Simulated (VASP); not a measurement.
SiC, 2 atoms in the cell. The structure is cubic, space group F-43m (No. 216). Conventional cell: a = 4.380 Å, b = 4.380 Å, c = 4.380 Å, α = 90.00°, β = 90.00°, γ = 90.00°. Si (site symmetry -43m) has 4 C at 1.90 Å within 2.5 Å. C (site symmetry -43m) has 4 Si at 1.90 Å within 2.5 Å. 

```yaml
Program: VASP 6.6.1
Task: single point
Functional: r2SCAN
Potentials_or_basis: VASP PAW PBE potentials, release 64 (Si, C)
Cutoff: 660 eV
k_mesh: 10 × 10 × 10
Occupations: gaussian, width 0.05 eV
Spin: no spin polarisation
Dipole_correction: no
Further_INCAR_settings: ALGO = Normal; EDIFF = 1e-06; NBANDS = 11
```

Potentials or basis: VASP PAW PBE potentials, release 64 (Si, C).

The run is started by

```bash
$ cat potpaw_PBE.64/Si/POTCAR potpaw_PBE.64/C/POTCAR > POTCAR
$ cp INCAR.step1 INCAR
$ mpirun -np 1 vasp_std > vasp.out
$ cp INCAR.step2 INCAR
$ mpirun -np 1 vasp_std > vasp.out
```

Hardware: 1 thread of Intel Xeon 8481C (shared host).

How long does it take, and how much memory?

Run time: 63 s on 1 thread of Intel Xeon 8481C, on a shared host, peak memory 0.16 GiB. Counts: k points 47.
